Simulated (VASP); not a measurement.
Write the native input for VASP 6.6.1 that does the following.

```yaml
Task: single point
Functional: PBE
Potentials_or_basis: VASP PAW PBE potentials, release 64 (Rh_pv)
Cutoff: 400 eV
k_mesh: 15 × 15 × 1
Occupations: methfessel-paxton, width 0.1 eV
Spin: no spin polarisation
Dipole_correction: yes
Further_INCAR_settings: ALGO = Normal; EDIFF = 1e-06; NBANDS = 38; NELMDL = -8
```

The structure of Rh lies in POSCAR:

```
Rh
1.0
    2.7197522687      0.0000000000      0.0000000000
   -1.3598761343      2.3553745567      0.0000000000
    0.0000000000      0.0000000000     31.6758316864
Rh
4
Direct
    0.3333333333      0.6666666667      0.5940703601
    0.0000000000      1.0000000000      0.6652668211
    0.6666666667      0.3333333333      0.7340246164
    0.3333333333      0.6666666667      0.8021527884
```

These files were run (other wordings do the same):

INCAR

```
PREC = Accurate ; ENCUT = 400
EDIFF = 1E-6 ; ISMEAR = 1
SIGMA = 0.1 ; LREAL = False
LASPH = True ; NELM = 120
ALGO = Normal ; ISIF = 2
LWAVE = False ; LCHARG = False
LDIPOL = True ; IDIPOL = 3
DIPOL = 0.5 0.5 0.699 ; GGA = PE
NBANDS = 38 ; GGA_COMPAT = False
NELMDL = -8
```

KPOINTS

```
Automatic mesh
0
Gamma
  15 15 1
```

Potentials or basis: VASP PAW PBE potentials, release 64 (Rh_pv).

Launch:

```console
$ cat potpaw_PBE.64/Rh_pv/POTCAR > POTCAR
$ mpirun -np 1 vasp_std > vasp.out
```

Results of the run:

```json
{
  "Largest force": "0.544 eV/Å",
  "Band gap on the k mesh": "zero (bands 30 and 31 overlap by 1.48 eV)"
}
```

Wall time 5.3 min on 1 thread of Intel Xeon 8481C, on a shared host, peak memory 0.3 GiB.
